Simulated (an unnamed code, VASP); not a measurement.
## One calculation of CoPdO2, two programs

Contents of INCAR:

```
ALGO = Normal
AMIX = 0.1
AMIX_MAG = 0.4
BMIX = 1E-4
BMIX_MAG = 1E-4
DIPOL = 0.5 0.5 0.490
EDIFF = 1E-6
ENCUT = 640
GGA = PS
GGA_COMPAT = False
IDIPOL = 3
ISIF = 2
ISMEAR = 0
KPAR = 4
LASPH = True
LCHARG = False
LDIPOL = True
LREAL = False
LWAVE = False
NBANDS = 41
NELM = 300
NELMDL = -8
PREC = Accurate
SIGMA = 0.1
```

KPOINTS

```
k-points
0
Gamma
  12 12 1
```

File POSCAR:

```
CoPdO2
1.0
    2.8149341058      0.0000000000      0.0000000000
   -1.4074670529      2.4378044456      0.0000000000
    0.0000000000      0.0000000000     24.7644771190
O Co Pd
4 2 2
Direct
    0.0000000000      0.0000000000      0.3028531539
    0.6666666667      0.3333333333      0.3798371377
    0.6666666667      0.3333333333      0.5400542874
    0.3333333333      0.6666666667      0.6170382713
    0.3333333333      0.6666666667      0.3413451458
    0.0000000000      0.0000000000      0.5785462793
    0.6666666667      0.3333333333      0.4599457126
    0.3333333333      0.6666666667      0.6971468461
```

Input for the unnamed code:

```yaml
crystal:
  lattice:
    - [2.8149341058, 0.0, 0.0]
    - [-1.4074670529, 2.4378044456, 0.0]
    - [0.0, 0.0, 24.764477119]
  atoms:
    - { symbol: O, position: [0.0, 0.0, 0.3028531539] }
    - { symbol: Co, position: [0.3333333333, 0.6666666667, 0.3413451458] }
    - { symbol: O, position: [0.6666666667, 0.3333333333, 0.3798371377] }
    - { symbol: Pd, position: [0.6666666667, 0.3333333333, 0.4599457126] }
    - { symbol: O, position: [0.6666666667, 0.3333333333, 0.5400542874] }
    - { symbol: Co, position: [0.0, 0.0, 0.5785462793] }
    - { symbol: O, position: [0.3333333333, 0.6666666667, 0.6170382713] }
    - { symbol: Pd, position: [0.3333333333, 0.6666666667, 0.6971468461] }
basis:
  ecutwfc: 420
kpoints:
  mp_grid: { grid: [12, 12, 1] }
hamiltonian:
  xc: pbesol
scf:
  occupations: { method: gaussian, width: 0.1 }
output:
  forces: true
  stress: true
  eigenvalues: true
efield:
  axis: 3
  dipole_correction: true
  ramp_width: 0.04
```

Alike in both runs: task single point; functional PBEsol; k mesh 12 × 12 × 1; occupations gaussian, width 0.1 eV; no spin polarisation.

|  | VASP | unnamed code |
| --- | --- | --- |
| version | VASP 6.6.1 | unnamed code |
| potentials or method | VASP PAW PBE potentials, release 64 (O, Co, Pd) | scalar-relativistic, plane waves, PAW |
| plane-wave cutoff (eV) | 640 | 420 |
| valence electrons in the cell | 62 | 94 |

The unnamed code gave:

```
gap on the k mesh at the Fermi level (eV) : none
rms of the force components (eV/Å)        : 0.368
```

Which values does VASP return?

gap on the k mesh at the Fermi level (eV): none; rms of the force components (eV/Å): 0.362.

VASP's potentials were made for PBE, not for PBEsol. A gap of «none» marks a metal or a gap that the smearing closes. With one functional, cell and mesh, what is left measures potentials, basis and numerics. VASP's potentials hold 62 valence electrons a cell and the unnamed code's 94, so a difference there can come from the potentials and not from the codes.

Cost of the runs:

|  | unnamed code | VASP |
| --- | --- | --- |
| wall time | 30 s | not given |
| run on | 1 thread | 4 cores (one MPI rank each) |
| processor | Intel Xeon at 2.7 GHz | Intel Xeon Platinum 8259CL (Skylake/Cascade Lake) |
| launch command | `dft run input.yaml --threads 1 --pin off --max-ram 2560MiB --backend cpu --events-out ev --progress --plain --runs-dir out` | `mpirun -np 4 vasp_std > vasp.out` |

Each time is that of a single run on a host shared with other jobs, which can slow it. A run may also have computed things that aren't shown. The unnamed code was a development build.
